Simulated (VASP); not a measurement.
A run of VASP 6.6.1 is set up as follows.

INCAR

```
SYSTEM = LuSc
PREC = Accurate
ENCUT = 600
EDIFF = 1E-6
ISMEAR = 0
SIGMA = 0.1
LREAL = .FALSE.
LASPH = .TRUE.
NELM = 120
ALGO = Normal
ISIF = 2
LWAVE = .FALSE.
LCHARG = .FALSE.
GGA = PE
NBANDS = 44
GGA_COMPAT = .FALSE.
```

Contents of KPOINTS:

```
regular mesh
0
G
  4 4 4
  0 0 0
```

POSCAR

```
LuSc
1.0
    0.0000000000      3.7708300708      3.7708300708
    3.7708300708      0.0000000000      3.7708300708
    3.7708300708      3.7708300708      0.0000000000
Lu Sc
2 2
Direct
    0.2500000000      0.2500000000      0.2500000000
    0.0000000000      0.0000000000      0.0000000000
    0.7500000000      0.7500000000      0.7500000000
    0.5000000000      0.5000000000      0.5000000000
```

Potentials or basis: VASP PAW PBE potentials, release 64 (Lu, Sc_sv).

Launch:

```console
$ cat potpaw_PBE.64/Lu/POTCAR potpaw_PBE.64/Sc_sv/POTCAR > POTCAR
$ mpirun -np 1 vasp_std > vasp.out
```

(1) Predict the band gap on the k mesh.

(2) What does it give for the pressure?

Results:

(1) zero (bands 36 and 37 overlap by 0.53 eV).

(2) 0.2 GPa.

Caveat: the k points lie up to 0.36 Å⁻¹ apart, too coarse for converged energies and pressures of a metal; spin-orbit coupling is left out, which moves the levels of the heavy elements.

Timing: the PBE single point behind this (4 atoms in its input) took 94 s of wall time on one MPI rank of Intel Xeon 8481C. The host was shared, so the time is rough.
